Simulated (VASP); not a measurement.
# Ta (Im-3m) in VASP: further runs

The runs below take Ta through relaxation of cell and atoms, single point, with PBE.

Program: VASP 6.6.1. These are calculated values, not measurements. Logs are shortened: lines on timing, memory, paths and dates and some standing lists are left out, and cuts for length are marked.

### Step 1. The cell of the first run

The structure is cubic, space group Im-3m (No. 229). Conventional cell: a = 3.332 Å, b = 3.332 Å, c = 3.332 Å, α = 90.00°, β = 90.00°, γ = 90.00°. Within 3.8 Å of Ta (site symmetry m-3m) lie 14 Ta at 2.89 to 3.33 Å.

### Step 2. Relaxation of cell and atoms, PBE

INCAR reads:

```
PREC     = Accurate       # precision mode
ENCUT    = 500            # plane-wave cutoff, eV
EDIFF    = 1E-7           # SCF threshold, eV
ISMEAR   = 0              # smearing method
SIGMA    = 0.1            # smearing width, eV
LREAL    = False          # projectors in reciprocal space
LASPH    = True           # aspherical terms in the spheres
NELM     = 120            # most SCF steps
ALGO     = Normal         # electronic algorithm
ISIF     = 3              # what is computed and relaxed
LWAVE    = False          # write WAVECAR
LCHARG   = False          # write CHGCAR
GGA      = PE             # functional
IBRION   = 2              # ionic algorithm
NSW      = 50             # ionic steps
EDIFFG   = -0.003         # ionic threshold
GGA_COMPAT= False        
NELMIN   = 4
```

KPOINTS reads:

```
regular mesh
0
Gamma
  18 18 18
```

POSCAR reads:

```
Ta
1.0
   -1.6660323993      1.6660323993      1.6660323993
    1.6660323993     -1.6660323993      1.6660323993
    1.6660323993      1.6660323993     -1.6660323993
Ta
1
Direct
    0.0000000000      0.0000000000      0.0000000000
```

Potentials or basis: VASP PAW PBE potentials, release 64 (Ta_pv).

On the command line:

```sh
cat potpaw_PBE.64/Ta_pv/POTCAR > POTCAR
mpirun -np 1 vasp_std > vasp.out
```

OUTCAR:

```text
PREC = Accurate
   ENCUT = 500
   EDIFF = 1E-7
   ISMEAR = 0
   LREAL = False
   LASPH = True
   NELM = 120
   ISIF = 3
   GGA = PE
   IBRION = 2
   NSW = 50
   EDIFFG = -0.003
   NELMIN = 4

 ion  position               nearest neighbor table
   1  0.000  0.000  0.000-

  LATTYP: Found a body centered cubic cell.
 ALAT       =     3.3320647986

  Lattice vectors:

 A1 = (  -1.6660323993,   1.6660323993,   1.6660323993)
 A2 = (   1.6660323993,  -1.6660323993,   1.6660323993)
 A3 = (   1.6660323993,   1.6660323993,  -1.6660323993)

Analysis of symmetry for initial positions (statically):
=====================================================================
 Subroutine PRICEL returns:
 Original cell was already a primitive cell.

 Routine SETGRP: Setting up the symmetry group for a
 body centered cubic supercell.

 Subroutine GETGRP returns: Found 48 space group operations
 (whereof 48 operations were pure point group operations)
 out of a pool of 48 trial point group operations.

The static configuration has the point symmetry O_h .

Analysis of symmetry for dynamics (positions and initial velocities):
=====================================================================
 Subroutine PRICEL returns:
 Original cell was already a primitive cell.

 Routine SETGRP: Setting up the symmetry group for a
 body centered cubic supercell.

 Subroutine GETGRP returns: Found 48 space group operations
 (whereof 48 operations were pure point group operations)
 out of a pool of 48 trial point group operations.

The dynamic configuration has the point symmetry O_h .

 Subroutine INISYM returns: Found 48 space group operations
 (whereof 48 operations are pure point group operations),
 and found     1 'primitive' translations

----------------------------------------------------------------------------------------

                                     Primitive cell

  volume of cell :      18.4974

  direct lattice vectors                    reciprocal lattice vectors
    -1.666032399  1.666032399  1.666032399     0.000000000  0.300114212  0.300114212
     1.666032399 -1.666032399  1.666032399     0.300114212  0.000000000  0.300114212
     1.666032399  1.666032399 -1.666032399     0.300114212  0.300114212  0.000000000

  length of vectors
     2.885652763  2.885652763  2.885652763     0.424425588  0.424425588  0.424425588

  position of ions in fractional coordinates (direct lattice)
     0.000000000  0.000000000  0.000000000

  ion indices of the primitive-cell ions
   primitive index   ion index
                 1           1

----------------------------------------------------------------------------------------

 KPOINTS: regular mesh

Automatic generation of k-mesh.
 Grid dimensions read from file:
 generate k-points for:   18   18   18

 Generating k-lattice:

  Cartesian coordinates                     Fractional coordinates (reciprocal lattice)
     0.000000000  0.016673012  0.016673012     0.055555556  0.000000000  0.000000000
     0.016673012  0.000000000  0.016673012     0.000000000  0.055555556  0.000000000
     0.016673012  0.016673012  0.000000000     0.000000000  0.000000000  0.055555556

  Length of vectors
     0.023579199  0.023579199  0.023579199

  Shift w.r.t. Gamma in fractional coordinates (k-lattice)
     0.000000000  0.000000000  0.000000000

 Subroutine IBZKPT returns following result:
 ===========================================

 Found    195 irreducible k-points:

 Following reciprocal coordinates:
            Coordinates               Weight
  0.000000  0.000000  0.000000      1.000000
  0.055556  0.000000  0.000000     12.000000
  0.111111  0.000000  0.000000     12.000000
  0.166667  0.000000  0.000000     12.000000
  0.222222  0.000000  0.000000     12.000000
  0.277778  0.000000  0.000000     12.000000
[... 16 lines left out ...]
  0.333333  0.111111  0.000000     48.000000
  0.388889  0.111111 -0.000000     48.000000
 [... further k-points ...]
   k-points           NKPTS =    195   k-points in BZ     NKDIM =    195   number of bands    NBANDS=      9
   number of dos      NEDOS =    301   number of ions     NIONS =      1
   total plane-waves  NPLWV =  13824
   dimension x,y,z NGX =    24 NGY =   24 NGZ =   24
   dimension x,y,z NGXF=    48 NGYF=   48 NGZF=   48
   ions per type =               1
   NGX,Y,Z   is equivalent  to a cutoff of  13.83, 13.83, 13.83 a.u.
   NGXF,Y,Z  is equivalent  to a cutoff of  27.65, 27.65, 27.65 a.u.
 SYSTEM =  unknown system
   PREC   = accura    normal or accurate (medium, high low for compatibility)
   ISTART =      0    job   : 0-new  1-cont  2-samecut
   ICHARG =      2    charge: 1-file 2-atom 10-const
   ISPIN  =      1    spin polarized calculation?
   LNONCOLLINEAR =      F non collinear calculations
   LSORBIT =      F    spin-orbit coupling
   LASPH  =      T    aspherical Exc in radial PAW
   ENCUT  =  500.0 eV  36.75 Ry    6.06 a.u.   5.26  5.26  5.26*2*pi/ulx,y,z
   NELM   =    120;   NELMIN=  4; NELMDL= -5     # of ELM steps
   EDIFF  = 0.1E-06   stopping-criterion for ELM
   LREAL  =      F    real-space projection
   EDIFFG = -.3E-02   stopping-criterion for IOM
   NSW    =     50    number of steps for IOM
   IBRION =      2    ionic relax: 0-MD 1-quasi-New 2-CG
   NFREE  =      1    steps in history (QN), initial steepest desc. (CG)
   ISIF   =      3    stress and relaxation
   ISYM   =      2    0-nonsym 1-usesym 2-fastsym
   POTIM  = 0.5000    time-step for ionic-motion
   TEBEG  =    0.0;   TEEND  =   0.0 temperature during run
   PSTRESS=    0.0 pullay stress
   NELECT =      11.0000    total number of electrons
   NUPDOWN=      -1.0000    fix difference up-down
   EMIN   =  10.00;   EMAX   =-10.00  energy-range for DOS
   EFERMI =   0.00;   METHOD = LEGACY
   ISMEAR =     0;   SIGMA  =   0.10  broadening in eV -4-tet -1-fermi 0-gaus
   EFERMI_NEDOS =   21; number of points for ismear=-14 and -15
   IALGO  =     38    algorithm
   IMIX   =      4    mixing-type and parameters
     AMIX     =   0.40;   BMIX     =  1.00
     AMIX_MAG =   1.60;   BMIX_MAG =  1.00
  volume/ion in A,a.u.               =      18.50       124.83
  Fermi-wavevector in a.u.,A,eV,Ry     =   1.376688  2.601564 25.786723  1.895271
  Thomas-Fermi vector in A             =   2.501910
   LORBIT       =      0    0 simple, 1 ext, 2 COOP (PROOUT), +10 PAW based schemes
   GGA     = PE    functional components
   LHFCALC =     F    Hartree Fock is set to
   AEXX    =    0.0000 exact exchange contribution
   IVDW    =     0    specifies the selected vdW correction
   LEPSILON=     F    determine dielectric tensor
   LRPA    =     F    only Hartree local field effects (RPA)
 conjugate gradient relaxation of ions
 non-spin polarized calculation
 Gauss-broadening in eV      SIGMA  =   0.10
  energy-cutoff  :      500.00
  volume of cell :       18.50
 maximum number of plane-waves:       480
 NGX is ok and might be reduce to    24

--------------------------------------- Ionic step        1  -------------------------------------------

 number of electron      10.9999999 magnetization

 Free energy of the ion-electron system (eV)
  ---------------------------------------------------
  ext. energy  EPLUGINS =         0.00000000
  ---------------------------------------------------
  free energy    TOTEN  =       -11.81482236 eV

  energy without entropy =      -11.80869708  energy(sigma->0) =      -11.81175972

------------------------ aborting loop because EDIFF is reached ----------------------------------------

  FORCE on cell =-STRESS in cart. coord.  units (eV):
  Direction    XX          YY          ZZ          XY          YZ          ZX
  --------------------------------------------------------------------------------------
  -------------------------------------------------------------------------------------
  Total       -0.2530570     -0.2530570     -0.2530570     -0.0000000     -0.0000000      0.0000000
  in kB      -21.9188965    -21.9188965    -21.9188965     -0.0000000     -0.0000000      0.0000000
  external PRESSURE =     -21.9188965 kB  Pullay stress =       0.0000000 kB
[... 55 lines left out ...]
  energy  without entropy=      -11.8030137101  energy(sigma->0) =      -11.80602566

--------------------------------------- Ionic step        3  -------------------------------------------

 number of electron      11.0000001 magnetization

 Free energy of the ion-electron system (eV)
  ---------------------------------------------------
  ext. energy  EPLUGINS =         0.00000000
  ---------------------------------------------------
  free energy    TOTEN  =       -11.81628979 eV

  energy without entropy =      -11.81020175  energy(sigma->0) =      -11.81324577

 E-fermi :   5.3738     XC(G=0): -12.5405

 val. band max:        5.3534535199   @ k =   0.1111   0.1111   0.0000
 cond. band min:       5.3753559155   @ k =   0.3333   0.1667   0.0556
 fundamental gap:      0.0219023955
 Fermi energy:         5.3737703568

 k-point     1 :       0.0000    0.0000    0.0000
  band No.  band energies     occupation
      1     -27.7673      2.00000
      2     -27.7673      2.00000
      3     -27.7673      2.00000
      4      -2.4940      2.00000
      5       6.0988      0.00000
      6       6.0988      0.00000
      7       6.0988      0.00000
      8       9.3182      0.00000
      9       9.3182      0.00000
[... 265 lines left out ...]
 k-point    24 :       0.3889    0.1111   -0.0000
  band No.  band energies     occupation
      1     -28.8142      2.00000
      2     -28.1591      2.00000
      3     -27.8228      2.00000
      4       1.4372      2.00000
      5       3.9825      2.00000
      6       5.9790      0.00000
      7       9.0639      0.00000
      8      10.3302      0.00000
      9      13.1147      0.00000

 [... further k-points ...]

------------------------ aborting loop because EDIFF is reached ----------------------------------------

  FORCE on cell =-STRESS in cart. coord.  units (eV):
  Direction    XX          YY          ZZ          XY          YZ          ZX
  --------------------------------------------------------------------------------------
  -------------------------------------------------------------------------------------
  Total       -0.0013777     -0.0013777     -0.0013777      0.0000000     -0.0000000      0.0000000
  in kB       -0.1206995     -0.1206995     -0.1206995      0.0000000     -0.0000000      0.0000000
  external PRESSURE =      -0.1206995 kB  Pullay stress =       0.0000000 kB
[... 16 lines left out ...]
  FREE ENERGIE OF THE ION-ELECTRON SYSTEM (eV)
  ---------------------------------------------------
  free  energy   TOTEN  =       -11.8162897898 eV

  energy  without entropy=      -11.8102017470  energy(sigma->0) =      -11.81324577

 reached required accuracy - stopping structural energy minimisation
```

Wall time 61 s (1 thread of Intel Xeon (Emerald Rapids), shared host); peak memory 0.17 GiB.

Results:

| Quantity | Value |
| --- | --- |
| Free energy | -11.8163 eV |
| Relaxed volume | 18.29 Å³/atom |
| Relaxed cell | a = 2.875 Å, b = 2.875 Å, c = 2.875 Å, α = 109.47°, β = 109.47°, γ = 109.47° |
| Space group after relaxing (to 0.1 Å) | Im-3m (No. 229) |
| Energy gained by relaxing | 1.5 meV/atom |
| Ionic steps | 3 |
| Pressure after relaxing | 0.0 GPa |
| Band gap on the k mesh | zero (an odd number of electrons rules out a gap without spin polarisation) |

Step by step:
```
step  energy change (eV)  largest force (eV/Å)  pressure (GPa)  volume (Å³)
   1              0.0000                0.0000           -2.19        18.50
   2              0.0058                0.0000            5.19        17.83
   3             -0.0015                0.0000           -0.01        18.29
```

Final structure:
```xyz
1
Lattice="-1.6597 1.6597 1.6597 1.6597 -1.6597 1.6597 1.6597 1.6597 -1.6597" Properties=species:S:1:pos:R:3 pbc="T T T"
Ta    0.0000    0.0000    0.0000
```

Levels at points of the mesh, in eV from the Fermi level:
```csv
k point,band 1,band 2,band 3,band 4,band 5,band 6,band 7,band 8,band 9
"(0.00, 0.00, 0.00)",-33.14,-33.14,-33.14,-7.87,0.73,0.73,0.73,3.94,3.94
"(0.50, 0.00, 0.00)",-34.26,-33.50,-33.15,-4.32,-1.51,1.51,3.82,4.83,7.64
"(0.50, 0.50, 0.50)",-33.92,-33.92,-33.92,-3.72,-3.72,6.70,6.70,6.70,8.51
```

Caveat: spin-orbit coupling is left out, which moves the levels of the heavy elements.

### Step 3. Single point, PBE (19.92 Å³/atom)

This run uses another cell than the first one, of 19.92 Å³/atom.

INCAR reads:

```
SYSTEM = Ta
PREC = Accurate
ENCUT = 500
EDIFF = 1E-6
ISMEAR = 0
SIGMA = 0.1
LREAL = .False.
LASPH = .True.
NELM = 120
ALGO = Normal
ISIF = 2
LWAVE = .False.
LCHARG = .False.
GGA = PE
NBANDS = 12
GGA_COMPAT = .False.
```

KPOINTS reads:

```
regular mesh
0
Gamma
  18 18 18
  0 0 0
```

POSCAR reads:

```
Ta
1.0
   -1.7076352949      1.7076352949      1.7076352949
    1.7076352949     -1.7076352949      1.7076352949
    1.7076352949      1.7076352949     -1.7076352949
Ta
1
Direct
    0.0000000000      0.0000000000      0.0000000000
```

Potentials or basis: VASP PAW PBE potentials, release 64 (Ta_pv).

On the command line:

```sh
cat potpaw_PBE.64/Ta_pv/POTCAR > POTCAR
mpirun -np 1 vasp_std > vasp.out
```

OUTCAR:

```text
SYSTEM = Ta
   PREC = Accurate
   ENCUT = 500
   EDIFF = 1E-6
   ISMEAR = 0
   LREAL = .False.
   LASPH = .True.
   NELM = 120
   ISIF = 2
   GGA = PE

 ion  position               nearest neighbor table
   1  0.000  0.000  0.000-

  LATTYP: Found a body centered cubic cell.
 ALAT       =     3.4152705898

  Lattice vectors:

 A1 = (  -1.7076352949,   1.7076352949,   1.7076352949)
 A2 = (   1.7076352949,  -1.7076352949,   1.7076352949)
 A3 = (   1.7076352949,   1.7076352949,  -1.7076352949)

Analysis of symmetry for initial positions (statically):
=====================================================================
 Subroutine PRICEL returns:
 Original cell was already a primitive cell.

 Routine SETGRP: Setting up the symmetry group for a
 body centered cubic supercell.

 Subroutine GETGRP returns: Found 48 space group operations
 (whereof 48 operations were pure point group operations)
 out of a pool of 48 trial point group operations.

The static configuration has the point symmetry O_h .

Analysis of symmetry for dynamics (positions and initial velocities):
[... 167 lines left out ...]
      1     -28.7723      2.00000
      2     -28.7723      2.00000
      3     -28.7723      2.00000
      4      -2.8194      2.00000
      5       5.4174      0.00000
      6       5.4174      0.00000
      7       5.4174      0.00000
      8       8.3454      0.00000
      9       8.3454      0.00000
     10      19.0398      0.00000
     11      19.2403      0.00000
     12      19.2403      0.00000
[... 331 lines left out ...]
 k-point    24 :       0.3889    0.1111    0.0000
  band No.  band energies     occupation
      1     -29.5567      2.00000
      2     -29.0692      2.00000
      3     -28.8119      2.00000
      4       1.0733      2.00000
      5       3.5180      2.00000
      6       5.1179      0.00000
      7       8.0748      0.00000
      8       9.1900      0.00000
      9      11.6600      0.00000
     10      14.7720      0.00000
     11      17.0216      0.00000
     12      19.0443      0.00000

 [... further k-points ...]

------------------------ aborting loop because EDIFF is reached ----------------------------------------

  FORCE on cell =-STRESS in cart. coord.  units (eV):
  Direction    XX          YY          ZZ          XY          YZ          ZX
  --------------------------------------------------------------------------------------
  -------------------------------------------------------------------------------------
  Total       -1.7656555     -1.7656555     -1.7656555      0.0000000     -0.0000000     -0.0000000
  in kB     -142.0270891   -142.0270891   -142.0270891      0.0000000     -0.0000000     -0.0000000
  external PRESSURE =    -142.0270891 kB  Pullay stress =       0.0000000 kB

 VOLUME and BASIS-vectors are now :
 -----------------------------------------------------------------------------
  energy-cutoff  :      500.00
  volume of cell :       19.92
      direct lattice vectors                 reciprocal lattice vectors
    -1.707635295  1.707635295  1.707635295     0.000000000  0.292802568  0.292802568
     1.707635295 -1.707635295  1.707635295     0.292802568  0.000000000  0.292802568
     1.707635295  1.707635295 -1.707635295     0.292802568  0.292802568  0.000000000

 POSITION                                       TOTAL-FORCE (eV/Angst)
 -----------------------------------------------------------------------------------
      0.00000      0.00000      0.00000         0.000000     -0.000000      0.000000
 -----------------------------------------------------------------------------------
    total drift:                                0.000000      0.000000      0.000000

  FREE ENERGIE OF THE ION-ELECTRON SYSTEM (eV)
  ---------------------------------------------------
  free  energy   TOTEN  =       -11.7393028648 eV

  energy  without entropy=      -11.7322202941  energy(sigma->0) =      -11.73576158
```

OSZICAR:

```text
N       E                     dE             d eps       ncg     rms          rms(c)
DAV:   1     0.595489368044E+02    0.59549E+02   -0.59693E+03  4680   0.835E+02
DAV:   2    -0.112499146812E+02   -0.70799E+02   -0.69042E+02  5208   0.236E+02
DAV:   3    -0.122860464274E+02   -0.10361E+01   -0.10246E+01  5752   0.272E+01
DAV:   4    -0.122893969668E+02   -0.33505E-02   -0.33474E-02  5140   0.169E+00
DAV:   5    -0.122894119767E+02   -0.15010E-04   -0.15010E-04  5748   0.105E-01    0.113E+01
DAV:   6    -0.118575543886E+02    0.43186E+00   -0.35761E-01  5500   0.639E+00    0.519E+00
DAV:   7    -0.117397887036E+02    0.11777E+00   -0.29772E-01  5512   0.532E+00    0.387E-01
DAV:   8    -0.117393530821E+02    0.43562E-03   -0.11514E-02  5252   0.807E-01    0.191E-01
DAV:   9    -0.117393111244E+02    0.41958E-04   -0.22950E-04  5452   0.154E-01    0.258E-02
DAV:  10    -0.117393022908E+02    0.88336E-05   -0.65766E-06  5268   0.241E-02    0.351E-03
DAV:  11    -0.117393028648E+02   -0.57401E-06   -0.44919E-07  3408   0.740E-03
   1 F= -.11739303E+02 E0= -.11735762E+02  d E =-.708257E-02
```

It took 13 s on 1 thread of Intel Xeon 8481C, shared host; peak memory 0.17 GiB.

Results:

```
Free energy            : -11.7393 eV
Pressure               : -14.2 GPa
Band gap on the k mesh : zero (an odd number of electrons rules out a gap without spin polarisation)
```

Levels at points of the mesh, in eV from the Fermi level:
| k point | band 3 | band 4 | band 5 | band 6 | band 7 | band 8 | band 9 | band 10 |
| --- | --- | --- | --- | --- | --- | --- | --- | --- |
| (0.00, 0.00, 0.00) | -33.47 | -7.52 | 0.72 | 0.72 | 0.72 | 3.65 | 3.65 | 14.34 |
| (0.50, 0.00, 0.00) | -33.47 | -3.95 | -1.28 | 1.19 | 3.47 | 4.38 | 6.85 | 10.18 |
| (0.50, 0.50, 0.50) | -34.06 | -3.24 | -3.24 | 6.04 | 6.04 | 6.04 | 7.80 | 7.80 |

Caveat: the cell stands under tension; spin-orbit coupling is left out, which moves the levels of the heavy elements.

The gap in the log of VASP goes by the Fermi energy; the results here count the filled bands.